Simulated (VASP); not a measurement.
# TaSi2 (P2) in VASP: single point with PBE

Aim: the single point of TaSi2 with PBE.

All numbers are computed with VASP 6.6.1; they aren't measurements. Logs are shortened: lines on timing, memory, paths and dates and some standing lists are left out, and cuts for length are marked.

### Step 1. The cell of the first run

Symmetry: P2, No. 3, monoclinic system. The conventional cell has a = 4.806 Å, b = 6.597 Å, c = 4.806 Å, α = 90.00°, β = 120.00°, γ = 90.00°. Ta (site symmetry 2) has 10 Si at 2.55 to 2.79 Å and 4 Ta at 3.23 to 3.27 Å within 3.4 Å. Within 3.4 Å of Ta (site symmetry 2) lie 10 Si at 2.57 to 2.80 Å and 4 Ta at 3.23 to 3.26 Å. Ta (site symmetry 2) has 10 Si at 2.61 to 2.99 Å and 4 Ta at 3.26 to 3.27 Å within 3.4 Å. Si (site symmetry 1) has 9 Si at 2.55 to 3.44 Å and 5 Ta at 2.57 to 2.79 Å within 3.5 Å. Within 3.4 Å of Si (site symmetry 1) lie 9 Si at 2.55 to 3.39 Å and 5 Ta at 2.55 to 2.80 Å. Within 3.2 Å of Si (site symmetry 1) lie 7 Si at 2.35 to 3.16 Å and 5 Ta at 2.67 to 2.99 Å.

### Step 2. Single point, PBE (atoms displaced along a vibrational mode)

The input, INCAR:

```
  PREC = Accurate
  ENCUT = 520
  EDIFF = 1E-6
  ISMEAR = 0
  SIGMA = 0.15
  LREAL = False
  LASPH = True
  NELM = 60
  ALGO = Fast
  ISIF = 2
  LWAVE = False
  LCHARG = True
  GGA = PE
  LELF = True
  LVHAR = True
  NBANDS = 38
```

The input, KPOINTS:

```
regular mesh
0
Gamma
  12 12 6
```

The input, POSCAR:

```
TaSi2
1.0
    4.8057072896      0.0000000000      0.0000000000
   -2.4028536448      4.1618645960      0.0000000000
    0.0000000000      0.0000000000      6.5973471102
Ta Si
3 6
Direct
    0.5000000000      0.0000000000      0.5031146808
    0.5000000000      0.5000000000      0.8309378955
    0.0000000000      0.5000000000      0.1659474237
    0.1629565051      0.3287892311      0.5053479534
    0.8296654001      0.1725466431      0.8292203308
    0.7181441981      0.8594041879      0.1654317158
    0.8370434949      0.6712107689      0.5053479534
    0.1703345999      0.8274533569      0.8292203308
    0.2818558019      0.1405958121      0.1654317158
```

Potentials or basis: VASP PAW PBE potentials, release 64 (Ta_pv, Si).

Run with:

```
cat potpaw_PBE.64/Ta_pv/POTCAR potpaw_PBE.64/Si/POTCAR > POTCAR
mpirun -np 1 vasp_std > vasp.out
```

OUTCAR:

```text
PREC = Accurate
   ENCUT = 520
   EDIFF = 1E-6
   ISMEAR = 0
   LREAL = False
   LASPH = True
   NELM = 60
   ISIF = 2
   GGA = PE

 ion  position               nearest neighbor table
   1  0.500  0.000  0.503-   5 2.55   8 2.55   6 2.69   9 2.69   4 2.76   7 2.76   7 2.77   4 2.77
                             4 2.79   7 2.79   2 3.23   2 3.23   3 3.27   3 3.27
   2  0.500  0.500  0.831-   4 2.57   7 2.57   6 2.67   9 2.67   8 2.73   5 2.73   8 2.79   5 2.79
                             8 2.80   5 2.80   1 3.23   1 3.23   3 3.26   3 3.26
   3  0.000  0.500  0.166-   5 2.61   8 2.61   7 2.64   4 2.64   9 2.67   6 2.67   9 2.68   6 2.68
                             6 2.99   9 2.99   2 3.26   2 3.26   1 3.27   1 3.27
   4  0.163  0.329  0.505-   5 2.55   2 2.57   9 2.59   3 2.64   7 2.74   1 2.76   1 2.77   7 2.78
                             1 2.79   7 2.81   6 3.14
   5  0.830  0.173  0.829-   4 2.55   1 2.55   6 2.58   3 2.61   8 2.73   2 2.73   8 2.75   2 2.79
                             2 2.80   8 2.85
   6  0.718  0.859  0.165-   9 2.35   5 2.58   7 2.59   2 2.67   3 2.67   3 2.68   1 2.69   3 2.99
                             9 3.01   9 3.01   4 3.14
   7  0.837  0.671  0.505-   8 2.55   2 2.57   6 2.59   3 2.64   4 2.74   1 2.76   1 2.77   4 2.78
                             1 2.79   4 2.81   9 3.14
   8  0.170  0.827  0.829-   7 2.55   1 2.55   9 2.58   3 2.61   5 2.73   2 2.73   5 2.75   2 2.79
                             2 2.80   5 2.85
   9  0.282  0.141  0.165-   6 2.35   8 2.58   4 2.59   2 2.67   3 2.67   3 2.68   1 2.69   3 2.99
                             6 3.01   6 3.01   7 3.14

  LATTYP: Found a hexagonal cell.
 ALAT       =     4.8057072896
 C/A-ratio  =     1.3728150119

  Lattice vectors:

 A1 = (   4.8057072896,   0.0000000000,   0.0000000000)
 A2 = (  -2.4028536448,   4.1618645960,   0.0000000000)
 A3 = (   0.0000000000,   0.0000000000,   6.5973471102)

Analysis of symmetry for initial positions (statically):
=====================================================================
 Subroutine PRICEL returns:
 Original cell was already a primitive cell.

 Routine SETGRP: Setting up the symmetry group for a
 hexagonal supercell.

 Subroutine GETGRP returns: Found  2 space group operations
 (whereof  2 operations were pure point group operations)
 out of a pool of 24 trial point group operations.

The static configuration has the point symmetry C_2 .

Analysis of symmetry for dynamics (positions and initial velocities):
=====================================================================
 Subroutine PRICEL returns:
 Original cell was already a primitive cell.

 Routine SETGRP: Setting up the symmetry group for a
 hexagonal supercell.

 Subroutine GETGRP returns: Found  2 space group operations
 (whereof  2 operations were pure point group operations)
 out of a pool of 24 trial point group operations.

The dynamic configuration has the point symmetry C_2 .

 Subroutine INISYM returns: Found  2 space group operations
 (whereof  2 operations are pure point group operations),
 and found     1 'primitive' translations

----------------------------------------------------------------------------------------

                                     Primitive cell

  volume of cell :     131.9516

  direct lattice vectors                    reciprocal lattice vectors
     4.805707290  0.000000000  0.000000000     0.208085915  0.120138459  0.000000000
    -2.402853645  4.161864596  0.000000000     0.000000000  0.240276918  0.000000000
     0.000000000  0.000000000  6.597347110     0.000000000  0.000000000  0.151576078

  length of vectors
     4.805707290  4.805707290  6.597347110     0.240276918  0.240276918  0.151576078

  position of ions in fractional coordinates (direct lattice)
     0.500000000  0.000000000  0.503114681
     0.500000000  0.500000000  0.830937895
     0.000000000  0.500000000  0.165947424
     0.162956505  0.328789231  0.505347953
     0.829665400  0.172546643  0.829220331
     0.718144198  0.859404188  0.165431716
     0.837043495  0.671210769  0.505347953
     0.170334600  0.827453357  0.829220331
     0.281855802  0.140595812  0.165431716

  ion indices of the primitive-cell ions
   primitive index   ion index
                 1           1
                 2           2
                 3           3
                 4           4
                 5           5
                 6           6
                 7           7
                 8           8
                 9           9

----------------------------------------------------------------------------------------

 KPOINTS: regular mesh

Automatic generation of k-mesh.
 Grid dimensions read from file:
 generate k-points for:   12   12    6

 Generating k-lattice:

  Cartesian coordinates                     Fractional coordinates (reciprocal lattice)
     0.017340493  0.010011538  0.000000000     0.083333333 -0.000000000  0.000000000
     0.000000000  0.020023077  0.000000000     0.000000000  0.083333333  0.000000000
     0.000000000  0.000000000  0.025262680     0.000000000  0.000000000  0.166666667

  Length of vectors
     0.020023077  0.020023077  0.025262680

  Shift w.r.t. Gamma in fractional coordinates (k-lattice)
     0.000000000  0.000000000  0.000000000

 Subroutine IBZKPT returns following result:
 ===========================================

 Found    296 irreducible k-points:

 Following reciprocal coordinates:
            Coordinates               Weight
  0.000000  0.000000  0.000000      1.000000
  0.083333  0.000000  0.000000      2.000000
  0.000000  0.083333  0.000000      2.000000
 -0.083333  0.083333  0.000000      2.000000
  0.166667  0.000000  0.000000      2.000000
  0.000000  0.166667  0.000000      2.000000
[... 16 lines left out ...]
  0.166667  0.083333  0.000000      2.000000
 -0.083333  0.250000  0.000000      2.000000
 [... further k-points ...]
   k-points           NKPTS =    296   k-points in BZ     NKDIM =    296   number of bands    NBANDS=     38
   number of dos      NEDOS =    301   number of ions     NIONS =      9
   total plane-waves  NPLWV =  64800
   dimension x,y,z NGX =    36 NGY =   36 NGZ =   50
   dimension x,y,z NGXF=    72 NGYF=   72 NGZF=  100
   ions per type =               3   6
   NGX,Y,Z   is equivalent  to a cutoff of  12.45, 12.45, 12.60 a.u.
   NGXF,Y,Z  is equivalent  to a cutoff of  24.91, 24.91, 25.20 a.u.
 SYSTEM =  unknown system
   PREC   = accura    normal or accurate (medium, high low for compatibility)
   ISTART =      0    job   : 0-new  1-cont  2-samecut
   ICHARG =      2    charge: 1-file 2-atom 10-const
   ISPIN  =      1    spin polarized calculation?
   LNONCOLLINEAR =      F non collinear calculations
   LSORBIT =      F    spin-orbit coupling
   LASPH  =      T    aspherical Exc in radial PAW
   ENCUT  =  520.0 eV  38.22 Ry    6.18 a.u.   8.94  8.94 12.27*2*pi/ulx,y,z
   NELM   =     60;   NELMIN=  2; NELMDL= -5     # of ELM steps
   EDIFF  = 0.1E-05   stopping-criterion for ELM
   LREAL  =      F    real-space projection
   EDIFFG = 0.1E-04   stopping-criterion for IOM
   NSW    =      0    number of steps for IOM
   IBRION =     -1    ionic relax: 0-MD 1-quasi-New 2-CG
   NFREE  =      0    steps in history (QN), initial steepest desc. (CG)
   ISIF   =      2    stress and relaxation
   ISYM   =      2    0-nonsym 1-usesym 2-fastsym
   POTIM  = 0.5000    time-step for ionic-motion
   TEBEG  =    0.0;   TEEND  =   0.0 temperature during run
   PSTRESS=    0.0 pullay stress
   NELECT =      57.0000    total number of electrons
   NUPDOWN=      -1.0000    fix difference up-down
   EMIN   =  10.00;   EMAX   =-10.00  energy-range for DOS
   EFERMI =   0.00;   METHOD = LEGACY
   ISMEAR =     0;   SIGMA  =   0.15  broadening in eV -4-tet -1-fermi 0-gaus
   EFERMI_NEDOS =   21; number of points for ismear=-14 and -15
   IALGO  =     68    algorithm
   IMIX   =      4    mixing-type and parameters
     AMIX     =   0.40;   BMIX     =  1.00
     AMIX_MAG =   1.60;   BMIX_MAG =  1.00
  volume/ion in A,a.u.               =      14.66        98.94
  Fermi-wavevector in a.u.,A,eV,Ry     =   1.237547  2.338624 20.837618  1.531522
  Thomas-Fermi vector in A             =   2.372109
   LORBIT       =      0    0 simple, 1 ext, 2 COOP (PROOUT), +10 PAW based schemes
   GGA     = PE    functional components
   LHFCALC =     F    Hartree Fock is set to
   AEXX    =    0.0000 exact exchange contribution
   IVDW    =     0    specifies the selected vdW correction
   LEPSILON=     F    determine dielectric tensor
   LRPA    =     F    only Hartree local field effects (RPA)
 non-spin polarized calculation
 RMM-DIIS sequential band-by-band and
 Gauss-broadening in eV      SIGMA  =   0.15
  energy-cutoff  :      520.00
  volume of cell :      131.95
 maximum number of plane-waves:      3579
   NGX = 17   NGY = 17   NGZ = 25

 number of electron      57.0000006 magnetization

 Free energy of the ion-electron system (eV)
  ---------------------------------------------------
  ext. energy  EPLUGINS =         0.00000000
  ---------------------------------------------------
  free energy    TOTEN  =       -71.88775096 eV

  energy without entropy =      -71.84750933  energy(sigma->0) =      -71.86763014

 E-fermi :   9.2253     XC(G=0): -12.0077

 val. band max:        9.2243698507   @ k =   0.0833   0.0833   0.3333
 cond. band min:       9.2282298915   @ k =   0.3333   0.1667   0.5000
 fundamental gap:      0.0038600407
 Fermi energy:         9.2253008068

 k-point     1 :       0.0000    0.0000    0.0000
  band No.  band energies     occupation
      1     -25.2558      2.00000
      2     -25.2085      2.00000
      3     -25.2025      2.00000
      4     -25.1556      2.00000
      5     -25.1010      2.00000
      6     -25.0453      2.00000
[... 30 lines left out ...]
     37      13.0768      0.00000
     38      13.1862      0.00000
[... 941 lines left out ...]
     37      12.8006      0.00000
     38      12.9546      0.00000

 [... further k-points ...]

------------------------ aborting loop because EDIFF is reached ----------------------------------------

  FORCE on cell =-STRESS in cart. coord.  units (eV):
  Direction    XX          YY          ZZ          XY          YZ          ZX
  --------------------------------------------------------------------------------------
  -------------------------------------------------------------------------------------
  Total        2.3742131      1.0883642      0.3230211      1.3440742      0.0000000      0.0000000
  in kB       28.8280781     13.2150930      3.9221740     16.3199657      0.0000000      0.0000000
  external PRESSURE =      15.3217817 kB  Pullay stress =       0.0000000 kB

 VOLUME and BASIS-vectors are now :
 -----------------------------------------------------------------------------
  energy-cutoff  :      520.00
  volume of cell :      131.95
      direct lattice vectors                 reciprocal lattice vectors
     4.805707290  0.000000000  0.000000000     0.208085915  0.120138459  0.000000000
    -2.402853645  4.161864596  0.000000000     0.000000000  0.240276918  0.000000000
     0.000000000  0.000000000  6.597347110     0.000000000  0.000000000  0.151576078

 POSITION                                       TOTAL-FORCE (eV/Angst)
 -----------------------------------------------------------------------------------
      2.40285      0.00000      3.31922        -0.000000      0.000000     -1.154017
      1.20143      2.08093      5.48199        -0.000000      0.000000      0.907567
     -1.20143      2.08093      1.09481        -0.000000      0.000000      0.244763
     -0.00691      1.36838      3.33396         0.049293     -0.360912     -0.339992
      3.57252      0.71812      5.47065         0.667575     -0.423154      0.295267
      1.38617      3.57672      1.09141        -1.629018     -0.954037      0.045569
      2.40976      2.79349      3.33396        -0.049293      0.360912     -0.339992
     -1.16967      3.44375      5.47065        -0.667575      0.423154      0.295267
      1.01669      0.58514      1.09141         1.629018      0.954037      0.045569
 -----------------------------------------------------------------------------------
    total drift:                                0.000000      0.000000      0.000051

  FREE ENERGIE OF THE ION-ELECTRON SYSTEM (eV)
  ---------------------------------------------------
  free  energy   TOTEN  =       -71.8877509584 eV

  energy  without entropy=      -71.8475093268  energy(sigma->0) =      -71.86763014
```

Wall time 31 min (1 thread of Oxide Virtual Turin-like, shared host); peak memory 1 GiB.

What came out:

| Item | Value |
| --- | --- |
| Free energy | -71.8878 eV |
| Pressure | 1.5 GPa |
| Largest force | 1.888 eV/Å |
| Band gap on the k mesh | zero (an odd number of electrons rules out a gap without spin polarisation) |

Forces in eV/Å, atoms in the order of the input:
```
Ta   0.000  0.000 -1.154
Ta   0.000  0.000  0.908
Ta   0.000  0.000  0.245
Si   0.049 -0.361 -0.340
Si   0.668 -0.423  0.295
Si  -1.629 -0.954  0.046
Si  -0.049  0.361 -0.340
Si  -0.668  0.423  0.295
Si   1.629  0.954  0.046
```

Stress tensor (GPa, compression positive):
```
2.88 1.63 0.00
1.63 1.32 0.00
0.00 0.00 0.39
```

Caveat: the cell differs from its parent crystal (atoms displaced along a vibrational mode); spin-orbit coupling is left out, which moves the levels of the heavy elements; an odd number of electrons without spin polarisation forces a metal; a magnetic or distorted state may lie lower.
